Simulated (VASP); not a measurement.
# WS2 (P6_3/mmc) in VASP: further runs

Runs on WS2. Level: PBEsol. Tasks: relaxation of shape and atoms at fixed volume.

Program: VASP 6.6.1. These are calculated values, not measurements. Logs are shortened: lines on timing, memory, paths and dates and some standing lists are left out, and cuts for length are marked.

**1. The cell of the first run**

It takes space group P6_3/mmc (No. 194, hexagonal). The conventional cell has a = 3.107 Å, b = 3.107 Å, c = 12.235 Å, α = 90.00°, β = 90.00°, γ = 120.00°. Within 3.2 Å of W (site symmetry -6m2) lie 6 S at 2.37 Å and 6 W at 3.11 Å. Within 3.2 Å of S (site symmetry 3m) lie 3 W at 2.37 Å and 7 S at 3.10 to 3.11 Å.

**2. Relaxation of shape and atoms at fixed volume, PBEsol (17.05 Å³/atom)**

Contents of INCAR:

```
PREC     = Accurate       # precision mode
ENCUT    = 500            # plane-wave cutoff, eV
EDIFF    = 1E-7           # SCF threshold, eV
ISMEAR   = 0              # smearing method
SIGMA    = 0.02           # smearing width, eV
LREAL    = F              # projectors in reciprocal space
LASPH    = T              # aspherical terms in the spheres
NELM     = 120            # most SCF steps
ALGO     = Normal         # electronic algorithm
ISIF     = 4              # what is computed and relaxed
LWAVE    = F              # write WAVECAR
LCHARG   = F              # write CHGCAR
GGA      = PS             # functional
IBRION   = 2              # ionic algorithm
NSW      = 50             # ionic steps
EDIFFG   = -0.01          # ionic threshold
GGA_COMPAT= F            
NELMIN   = 4
```

Contents of KPOINTS:

```
Automatic mesh
0
Gamma
  12 12 4
```

Contents of POSCAR:

```
WS2
1.0
    3.1069929453      0.0000000000      0.0000000000
   -1.5534964726      2.6907348200      0.0000000000
    0.0000000000      0.0000000000     12.2350329907
W S
2 4
Direct
    0.3333333333      0.6666666667      0.2500000000
    0.6666666667      0.3333333333      0.7500000000
    0.3333333333      0.6666666667      0.6231452666
    0.6666666667      0.3333333333      0.1231452666
    0.3333333333      0.6666666667      0.8768547334
    0.6666666667      0.3333333333      0.3768547334
```

Potentials or basis: VASP PAW PBE potentials, release 64 (W_sv, S).

On the command line:

```bash
$ cat potpaw_PBE.64/W_sv/POTCAR potpaw_PBE.64/S/POTCAR > POTCAR
$ mpirun -np 1 vasp_std > vasp.out
```

OUTCAR:

```text
PREC = Accurate
   ENCUT = 500
   EDIFF = 1E-7
   ISMEAR = 0
   LREAL = F
   LASPH = T
   NELM = 120
   ISIF = 4
   GGA = PS
   IBRION = 2
   NSW = 50
   EDIFFG = -0.01
   NELMIN = 4

 ion  position               nearest neighbor table
   1  0.333  0.667  0.250-   4 2.37   6 2.37   4 2.37   6 2.37   4 2.37   6 2.37
   2  0.667  0.333  0.750-   3 2.37   5 2.37   3 2.37   5 2.37   3 2.37   5 2.37
   3  0.333  0.667  0.623-   2 2.37   2 2.37   2 2.37
   4  0.667  0.333  0.123-   1 2.37   1 2.37   1 2.37
   5  0.333  0.667  0.877-   2 2.37   2 2.37   2 2.37
   6  0.667  0.333  0.377-   1 2.37   1 2.37   1 2.37

  LATTYP: Found a hexagonal cell.
 ALAT       =     3.1069929453
 C/A-ratio  =     3.9379017610

  Lattice vectors:

 A1 = (   3.1069929453,   0.0000000000,   0.0000000000)
 A2 = (  -1.5534964726,   2.6907348200,   0.0000000000)
 A3 = (   0.0000000000,   0.0000000000,  12.2350329907)

Analysis of symmetry for initial positions (statically):
=====================================================================
 Subroutine PRICEL returns:
 Original cell was already a primitive cell.

 Routine SETGRP: Setting up the symmetry group for a
 hexagonal supercell.

 Subroutine GETGRP returns: Found 24 space group operations
 (whereof 12 operations were pure point group operations)
 out of a pool of 24 trial point group operations.

The static configuration has the point symmetry D_3d.
 The point group associated with its full space group is D_6h.

Analysis of symmetry for dynamics (positions and initial velocities):
=====================================================================
 Subroutine PRICEL returns:
 Original cell was already a primitive cell.

 Routine SETGRP: Setting up the symmetry group for a
 hexagonal supercell.

 Subroutine GETGRP returns: Found 24 space group operations
 (whereof 12 operations were pure point group operations)
 out of a pool of 24 trial point group operations.

The dynamic configuration has the point symmetry D_3d.
 The point group associated with its full space group is D_6h.

 Subroutine INISYM returns: Found 24 space group operations
 (whereof 12 operations are pure point group operations),
 and found     1 'primitive' translations

----------------------------------------------------------------------------------------

                                     Primitive cell

  volume of cell :     102.2860

  direct lattice vectors                    reciprocal lattice vectors
     3.106992945  0.000000000  0.000000000     0.321854609  0.185822845  0.000000000
    -1.553496473  2.690734820  0.000000000     0.000000000  0.371645690  0.000000000
     0.000000000  0.000000000 12.235032991     0.000000000  0.000000000  0.081732514

  length of vectors
     3.106992945  3.106992945 12.235032991     0.371645690  0.371645690  0.081732514

  position of ions in fractional coordinates (direct lattice)
     0.333333333  0.666666667  0.250000000
     0.666666667  0.333333333  0.750000000
     0.333333333  0.666666667  0.623145267
     0.666666667  0.333333333  0.123145267
     0.333333333  0.666666667  0.876854733
     0.666666667  0.333333333  0.376854733

  ion indices of the primitive-cell ions
   primitive index   ion index
                 1           1
                 2           2
                 3           3
                 4           4
                 5           5
                 6           6

----------------------------------------------------------------------------------------

 KPOINTS: Automatic mesh

Automatic generation of k-mesh.
 Grid dimensions read from file:
 generate k-points for:   12   12    4

 Generating k-lattice:

  Cartesian coordinates                     Fractional coordinates (reciprocal lattice)
     0.026821217  0.015485237  0.000000000     0.083333333  0.000000000  0.000000000
     0.000000000  0.030970474  0.000000000     0.000000000  0.083333333  0.000000000
     0.000000000  0.000000000  0.020433128     0.000000000  0.000000000  0.250000000

  Length of vectors
     0.030970474  0.030970474  0.020433128

  Shift w.r.t. Gamma in fractional coordinates (k-lattice)
     0.000000000  0.000000000  0.000000000

 Subroutine IBZKPT returns following result:
 ===========================================

 Found     57 irreducible k-points:

 Following reciprocal coordinates:
            Coordinates               Weight
  0.000000  0.000000  0.000000      1.000000
  0.083333  0.000000  0.000000      6.000000
  0.166667  0.000000  0.000000      6.000000
  0.250000 -0.000000  0.000000      6.000000
  0.333333  0.000000  0.000000      6.000000
  0.416667  0.000000  0.000000      6.000000
[... 16 lines left out ...]
  0.250000 -0.000000  0.250000     12.000000
  0.333333  0.000000  0.250000     12.000000
 [... further k-points ...]
   k-points           NKPTS =     57   k-points in BZ     NKDIM =     57   number of bands    NBANDS=     31
   number of dos      NEDOS =    301   number of ions     NIONS =      6
   total plane-waves  NPLWV =  51840
   dimension x,y,z NGX =    24 NGY =   24 NGZ =   90
   dimension x,y,z NGXF=    48 NGYF=   48 NGZF=  180
   ions per type =               2   4
   NGX,Y,Z   is equivalent  to a cutoff of  12.84, 12.84, 12.23 a.u.
   NGXF,Y,Z  is equivalent  to a cutoff of  25.68, 25.68, 24.46 a.u.
 SYSTEM =  unknown system
   PREC   = accura    normal or accurate (medium, high low for compatibility)
   ISTART =      0    job   : 0-new  1-cont  2-samecut
   ICHARG =      2    charge: 1-file 2-atom 10-const
   ISPIN  =      1    spin polarized calculation?
   LNONCOLLINEAR =      F non collinear calculations
   LSORBIT =      F    spin-orbit coupling
   LASPH  =      T    aspherical Exc in radial PAW
   ENCUT  =  500.0 eV  36.75 Ry    6.06 a.u.   5.66  5.66 22.31*2*pi/ulx,y,z
   NELM   =    120;   NELMIN=  4; NELMDL= -5     # of ELM steps
   EDIFF  = 0.1E-06   stopping-criterion for ELM
   LREAL  =      F    real-space projection
   EDIFFG = -.1E-01   stopping-criterion for IOM
   NSW    =     50    number of steps for IOM
   IBRION =      2    ionic relax: 0-MD 1-quasi-New 2-CG
   NFREE  =      1    steps in history (QN), initial steepest desc. (CG)
   ISIF   =      4    stress and relaxation
   ISYM   =      2    0-nonsym 1-usesym 2-fastsym
   POTIM  = 0.5000    time-step for ionic-motion
   TEBEG  =    0.0;   TEEND  =   0.0 temperature during run
   PSTRESS=    0.0 pullay stress
   NELECT =      52.0000    total number of electrons
   NUPDOWN=      -1.0000    fix difference up-down
   EMIN   =  10.00;   EMAX   =-10.00  energy-range for DOS
   EFERMI =   0.00;   METHOD = LEGACY
   ISMEAR =     0;   SIGMA  =   0.02  broadening in eV -4-tet -1-fermi 0-gaus
   EFERMI_NEDOS =   21; number of points for ismear=-14 and -15
   IALGO  =     38    algorithm
   IMIX   =      4    mixing-type and parameters
     AMIX     =   0.40;   BMIX     =  1.00
     AMIX_MAG =   1.60;   BMIX_MAG =  1.00
  volume/ion in A,a.u.               =      17.05       115.04
  Fermi-wavevector in a.u.,A,eV,Ry     =   1.306584  2.469085 23.227329  1.707160
  Thomas-Fermi vector in A             =   2.437376
   LORBIT       =      0    0 simple, 1 ext, 2 COOP (PROOUT), +10 PAW based schemes
   GGA     = PS    functional components
   LHFCALC =     F    Hartree Fock is set to
   AEXX    =    0.0000 exact exchange contribution
   IVDW    =     0    specifies the selected vdW correction
   LEPSILON=     F    determine dielectric tensor
   LRPA    =     F    only Hartree local field effects (RPA)
 conjugate gradient relaxation of ions
 non-spin polarized calculation
 Gauss-broadening in eV      SIGMA  =   0.02
  energy-cutoff  :      500.00
  volume of cell :      102.29
 maximum number of plane-waves:      2619
 NGX is ok and might be reduce to    24
   NGX = 11   NGY = 11   NGZ = 45

--------------------------------------- Ionic step        1  -------------------------------------------

 number of electron      52.0000000 magnetization

 Free energy of the ion-electron system (eV)
  ---------------------------------------------------
  ext. energy  EPLUGINS =         0.00000000
  ---------------------------------------------------
  free energy    TOTEN  =       -50.46744665 eV

  energy without entropy =      -50.46744665  energy(sigma->0) =      -50.46744665

------------------------ aborting loop because EDIFF is reached ----------------------------------------

  FORCE on cell =-STRESS in cart. coord.  units (eV):
  Direction    XX          YY          ZZ          XY          YZ          ZX
  --------------------------------------------------------------------------------------
  -------------------------------------------------------------------------------------
  Total        4.1901470      4.1901470      4.5684561      0.0000000     -0.0000000     -0.0000000
  in kB       65.6331920     65.6331920     71.5589114      0.0000000     -0.0000000     -0.0000000
  external PRESSURE =      67.6084318 kB  Pullay stress =       0.0000000 kB
[... 145 lines left out ...]
  energy  without entropy=      -50.5131274917  energy(sigma->0) =      -50.51312749

--------------------------------------- Ionic step        5  -------------------------------------------

 number of electron      51.9999995 magnetization

 Free energy of the ion-electron system (eV)
  ---------------------------------------------------
  ext. energy  EPLUGINS =         0.00000000
  ---------------------------------------------------
  free energy    TOTEN  =       -50.51592206 eV

  energy without entropy =      -50.51592206  energy(sigma->0) =      -50.51592206

 E-fermi :   8.0467     XC(G=0): -11.3676

 val. band max:        7.9261899361   @ k =   0.0000   0.0000   0.0000
 cond. band min:       8.7574935837   @ k =   0.1667   0.1667   0.0000
 fundamental gap:      0.8313036476
 Fermi energy:         8.0467062257

 k-point     1 :       0.0000    0.0000    0.0000
  band No.  band energies     occupation
      1     -66.6461      2.00000
      2     -66.6461      2.00000
      3     -30.9394      2.00000
      4     -30.9393      2.00000
      5     -30.7267      2.00000
      6     -30.7267      2.00000
[... 805 lines left out ...]
     30      10.1804      0.00000
     31      10.8757      0.00000

 [... further k-points ...]

------------------------ aborting loop because EDIFF is reached ----------------------------------------

  FORCE on cell =-STRESS in cart. coord.  units (eV):
  Direction    XX          YY          ZZ          XY          YZ          ZX
  --------------------------------------------------------------------------------------
  -------------------------------------------------------------------------------------
  Total        1.3874562      1.3874562      1.4031917      0.0000000     -0.0000000     -0.0000000
  in kB       21.7326935     21.7326935     21.9791695      0.0000000     -0.0000000     -0.0000000
  external PRESSURE =      21.8148522 kB  Pullay stress =       0.0000000 kB
[... 21 lines left out ...]
  FREE ENERGIE OF THE ION-ELECTRON SYSTEM (eV)
  ---------------------------------------------------
  free  energy   TOTEN  =       -50.5159220579 eV

  energy  without entropy=      -50.5159220579  energy(sigma->0) =      -50.51592206

 reached required accuracy - stopping structural energy minimisation
```

Wall time 6.2 min (1 thread of Intel Xeon 6975P-C (Granite Rapids), shared host); peak memory 0.3 GiB.

What came out:

| Quantity | Value |
| --- | --- |
| Free energy | -50.5159 eV |
| Energy gained by relaxing | 8.1 meV/atom |
| Ionic steps | 5 |
| Pressure after relaxing | 2.2 GPa |
| Largest force after relaxing | 0.009 eV/Å |
| Band gap on the k mesh | 0.83 eV (least direct gap 1.89 eV) |

Forces on the atoms (eV/Å):
```
W    0.000  0.000  0.000
W    0.000  0.000  0.000
S    0.000  0.000 -0.009
S    0.000  0.000 -0.009
S    0.000  0.000  0.009
S    0.000  0.000  0.009
```

The path:
```tsv
step	energy change (eV)	largest force (eV/Å)	pressure (GPa)	volume (Å³)
1	0.0000	0.6235	6.76	102.29
2	-0.0308	0.0691	3.15	102.29
3	-0.0318	0.0328	3.68	102.29
4	-0.0457	0.0197	2.78	102.29
5	-0.0485	0.0092	2.18	102.29
```

Final structure:
```
W S
1.0
     3.12929    0.00000    0.00000
    -1.56464    2.71004    0.00000
     0.00000    0.00000   12.06131
W S
2 4
Cartesian
  0.0000 1.8067 3.0153
  1.5646 0.9033 9.0460
  0.0000 1.8067 7.4754
  1.5646 0.9033 1.4447
  0.0000 1.8067 10.6166
  1.5646 0.9033 4.5859
```

Caveat: the PAW data sets were made with another functional, which shifts forces and pressure a little; spin-orbit coupling is left out, which moves the levels of the heavy elements; this functional lacks dispersion, which binds layers or chains, so the pressure and a relaxed spacing across them are unreliable.

**3. Relaxation of shape and atoms at fixed volume, PBEsol (17.59 Å³/atom)**

This run uses another cell than the first one, of 17.59 Å³/atom.

Contents of INCAR:

```
  PREC = Accurate
  ENCUT = 500
  EDIFF = 1E-7
  ISMEAR = 0
  SIGMA = 0.02
  LREAL = False
  LASPH = True
  NELM = 120
  ALGO = Normal
  ISIF = 4
  LWAVE = False
  LCHARG = False
  GGA = PS
  IBRION = 2
  NSW = 50
  EDIFFG = -0.01
  GGA_COMPAT = False
  NELMIN = 4
```

Contents of KPOINTS:

```
regular mesh
0
Gamma
  12 12 4
```

Contents of POSCAR:

```
WS2
1.0
    3.1143824638      0.0000000000      0.0000000000
   -1.5571912319      2.6971343307      0.0000000000
    0.0000000000      0.0000000000     12.5656705486
W S
2 4
Direct
    0.3333333333      0.6666666667      0.2500000000
    0.6666666667      0.3333333333      0.7500000000
    0.3333333333      0.6666666667      0.6265042515
    0.6666666667      0.3333333333      0.1265042515
    0.3333333333      0.6666666667      0.8734957485
    0.6666666667      0.3333333333      0.3734957485
```

Potentials or basis: VASP PAW PBE potentials, release 64 (W_sv, S).

On the command line:

```bash
$ cat potpaw_PBE.64/W_sv/POTCAR potpaw_PBE.64/S/POTCAR > POTCAR
$ mpirun -np 1 vasp_std > vasp.out
```

It took 8.3 min on 1 thread of Intel Xeon 6975P-C (Granite Rapids), shared host; peak memory 0.32 GiB.

Results (log left out):

| Property | Result |
| --- | --- |
| Free energy | -50.5457 eV |
| Energy gained by relaxing | 8.2 meV/atom |
| Ionic steps | 7 |
| Pressure after relaxing | 0.7 GPa |
| Largest force after relaxing | 0.009 eV/Å |
| Band gap on the k mesh | 0.97 eV (least direct gap 1.87 eV) |

Forces in eV/Å, atoms in the order of the input:
```
W    0.000  0.000  0.000
W    0.000  0.000  0.000
S    0.000  0.000  0.009
S    0.000  0.000  0.009
S    0.000  0.000 -0.009
S    0.000  0.000 -0.009
```

Step by step:
```tsv
step	energy change (eV)	largest force (eV/Å)	pressure (GPa)	volume (Å³)
1	0.0000	0.6007	5.49	105.55
2	-0.0298	0.0498	2.11	105.55
3	-0.0304	0.0273	2.51	105.55
4	-0.0455	0.0193	1.55	105.55
5	-0.0493	0.0120	0.82	105.55
6	-0.0493	0.0116	0.79	105.55
7	-0.0493	0.0091	0.68	105.55
```

Final structure:
```
CELL_PARAMETERS angstrom
3.14057 0.00000 0.00000
-1.57029 2.71982 0.00000
0.00000 0.00000 12.35695
ATOMIC_POSITIONS crystal
W 0.33333 0.66667 0.25000
W 0.66667 0.33333 0.75000
S 0.33333 0.66667 0.62297
S 0.66667 0.33333 0.12297
S 0.33333 0.66667 0.87703
S 0.66667 0.33333 0.37703
```

Levels at points of the mesh, in eV from the valence-band top:
| k point | band 23 | band 24 | band 25 | band 26 | band 27 | band 28 | band 29 | band 30 |
| --- | --- | --- | --- | --- | --- | --- | --- | --- |
| (0.00, 0.00, 0.00) | -2.14 | -1.52 | -1.27 | 0.00 | 2.38 | 2.38 | 2.39 | 2.39 |
| (0.50, 0.00, 0.00) | -1.89 | -1.70 | -1.70 | -1.53 | 2.40 | 2.45 | 2.64 | 2.98 |
| (0.00, 0.00, 0.50) | -2.16 | -2.16 | -0.33 | -0.33 | 2.37 | 2.37 | 2.37 | 2.37 |
| (0.50, 0.00, 0.50) | -1.79 | -1.79 | -1.60 | -1.60 | 2.42 | 2.42 | 2.84 | 2.84 |

Caveat: the PAW data sets were made with another functional, which shifts forces and pressure a little; spin-orbit coupling is left out, which moves the levels of the heavy elements; this functional lacks dispersion, which binds layers or chains, so the pressure and a relaxed spacing across them are unreliable. A k mesh can miss the band edges.
